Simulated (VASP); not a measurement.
Crystal: AlSe2.

```xyz
6
Lattice="0.0000 4.1058 4.1058 4.1058 0.0000 4.1058 4.1058 4.1058 0.0000" Properties=species:S:1:pos:R:3 pbc="T T T"
Se    5.1323    5.1323    5.1323
Se    5.1323    3.0794    3.0794
Se    3.0794    3.0794    5.1323
Se    3.0794    5.1323    3.0794
Al    0.0000    0.0000    0.0000
Al    2.0529    2.0529    2.0529
```

Base run:

| Quantity | Value |
| --- | --- |
| Program | VASP 6.6.1 |
| Functional | PBEsol |
| Potentials or basis | VASP PAW PBE potentials, release 64 (Se, Al) |
| Cutoff | 500 eV |
| k mesh | 4 × 4 × 4 |
| Occupations | gaussian, width 0.124 eV |
| Spin | no spin polarisation |

Its results: band gap on the k mesh zero (bands 15 and 16 overlap by 0.59 eV); pressure -1.2 GPa.

The run is repeated on the same cell with these changes: functional from PBEsol to PBE. What comes out?

Band gap on the k mesh zero (bands 15 and 16 overlap by 0.64 eV); pressure 1.6 GPa.

PBE binds less tightly than PBEsol, so the same cell stands under more pressure.

Caveats: the PAW data sets were made with another functional, which shifts forces and pressure a little (at least some runs).

Wall times with 6 atoms in the input: PBE single point, 30 s; PBEsol single point, 34 s. They ran on one MPI rank of Intel Xeon (Emerald Rapids). Launch command: `mpirun -np 1 vasp_std > vasp.out`. Each time covers all that its run computed. The hosts were shared with other jobs.
